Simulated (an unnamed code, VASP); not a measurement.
# One calculation of GdN, two programs

```xyz
2
Lattice="0.0000 2.4923 2.4923 2.4923 0.0000 2.4923 2.4923 2.4923 0.0000" Properties=species:S:1:pos:R:3 pbc="T T T"
Gd    0.0000    0.0000    0.0000
N     2.4923    2.4923    2.4923
```

Alike in both runs: task single point; functional PBE; k mesh 12 × 12 × 12; occupations gaussian, width 0.05 eV; no spin polarisation.

|  | VASP | unnamed code |
| --- | --- | --- |
| version | VASP 6.6.1 | unnamed code |
| potentials or method | VASP PAW PBE potentials, release 64 (Gd, N) | scalar-relativistic, plane waves, PAW |
| plane-wave cutoff (eV) | 800 | 420 |
| valence electrons in the cell | 23 | 23 |

VASP gave:

* gap on the k mesh at the Fermi level (eV): none
* pressure (GPa): -8.6

Estimate the unnamed code's values.

gap on the k mesh at the Fermi level (eV): none; pressure (GPa): -8.9.

A gap of «none» marks a metal or a gap that the smearing closes.

Spin-orbit coupling is off throughout.

How long it took:

|  | VASP | unnamed code |
| --- | --- | --- |
| wall time | not given | 1 s |
| run on | 4 cores (one MPI rank each) | 2 threads |
| processor | Intel Xeon Platinum 8259CL (Skylake/Cascade Lake) | Intel Xeon Platinum 8488C (Sapphire Rapids) |
| launch command | `mpirun -np 4 vasp_std > vasp.out` | `dft run input.yaml --threads 2 --pin off --max-ram 5120MiB --backend cpu --events-out ev --progress --plain --runs-dir out` |

Each run was timed once on a shared host, so it is rough. A time includes anything else that the run computed. The unnamed code was a development build. These times show the scale of the cost.
